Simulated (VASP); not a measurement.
Write the native input for VASP 6.6.1 that does the following.

```yaml
Task: single point
Functional: r2SCAN
Potentials_or_basis: VASP PAW PBE potentials, release 64 (Zn, Se)
Cutoff: 520 eV
k_mesh: 4 × 4 × 4
Occupations: gaussian, width 0.05 eV
Spin: no spin polarisation
Dipole_correction: no
Further_INCAR_settings: ALGO = Normal; EDIFF = 1e-06; NBANDS = 60
```

The system is ZnSe2.

```
Zn Se
1.0
     6.37413    0.00000    0.00000
     0.00000    6.37413    0.00000
     0.00000    0.00000    6.37413
Zn Se
4 8
Direct
  0.50000 0.50000 0.00000
  0.50000 0.00000 0.50000
  0.00000 0.50000 0.50000
  0.00000 0.00000 0.00000
  0.10852 0.89148 0.39148
  0.89148 0.39148 0.10852
  0.39148 0.10852 0.89148
  0.60852 0.60852 0.60852
  0.89932 0.10852 0.60852
  0.10852 0.60852 0.89148
  0.60852 0.89148 0.10852
  0.39148 0.39148 0.39148
```

The input as run:

POSCAR

```
ZnSe2
1.0
    6.3741290000      0.0000000000      0.0000000000
    0.0000000000      6.3741290000      0.0000000000
    0.0000000000      0.0000000000      6.3741290000
Zn Se
4 8
Direct
    0.5000000000      0.5000000000      0.0000000000
    0.5000000000      0.0000000000      0.5000000000
    0.0000000000      0.5000000000      0.5000000000
    0.0000000000      0.0000000000      0.0000000000
    0.1085230000      0.8914770000      0.3914770000
    0.8914770000      0.3914770000      0.1085230000
    0.3914770000      0.1085230000      0.8914770000
    0.6085230000      0.6085230000      0.6085230000
    0.8993212090      0.1085230000      0.6085230000
    0.1085230000      0.6085230000      0.8914770000
    0.6085230000      0.8914770000      0.1085230000
    0.3914770000      0.3914770000      0.3914770000
```

INCAR.step1

```
SYSTEM = ZnSe2
ALGO     = Normal         ! electronic algorithm
EDIFF    = 1E-4           ! SCF threshold, eV
ENCUT    = 520            ! plane-wave cutoff, eV
GGA      = PE             ! functional
ISMEAR   = 0              ! smearing method
LASPH    = .True.         ! aspherical terms in the spheres
LCHARG   = .False.        ! write CHGCAR
LREAL    = .False.        ! projectors in reciprocal space
LWAVE    = .True.         ! write WAVECAR
NBANDS   = 60             ! bands
NELM     = 100            ! most SCF steps
PREC     = Accurate       ! precision mode
SIGMA    = 0.05           ! smearing width, eV
```

INCAR.step2

```
SYSTEM = ZnSe2
ALGO     = Normal         ! electronic algorithm
EDIFF    = 1E-6           ! SCF threshold, eV
ENCUT    = 520            ! plane-wave cutoff, eV
ISIF     = 2              ! what is computed and relaxed
ISMEAR   = 0              ! smearing method
ISTART   = 1            
LASPH    = .True.         ! aspherical terms in the spheres
LCHARG   = .False.        ! write CHGCAR
LMIXTAU  = .True.       
LREAL    = .False.        ! projectors in reciprocal space
LWAVE    = .False.        ! write WAVECAR
METAGGA  = R2SCAN         ! meta-GGA
NBANDS   = 60             ! bands
NELM     = 100            ! most SCF steps
PREC     = Accurate       ! precision mode
SIGMA    = 0.05           ! smearing width, eV
```

KPOINTS

```
k-points
0
Gamma
  4 4 4
  0 0 0
```

Potentials or basis: VASP PAW PBE potentials, release 64 (Zn, Se).

Launch:

```sh
$ cat potpaw_PBE.64/Zn/POTCAR potpaw_PBE.64/Se/POTCAR > POTCAR
$ cp INCAR.step1 INCAR
$ mpirun -np 1 vasp_std > vasp.out
$ cp INCAR.step2 INCAR
$ mpirun -np 1 vasp_std > vasp.out
```

Results of the run:

| Property | Result |
| --- | --- |
| Pressure | -2.1 GPa |
| Largest force | 0.235 eV/Å |
| Band gap on the k mesh | 1.13 eV (least direct gap 1.35 eV) |

Caveat: the PAW data sets were made with another functional, which shifts forces and pressure a little.

Run time: 50 min on 1 thread of Intel Xeon 8259CL (shared host), peak memory 0.63 GiB.
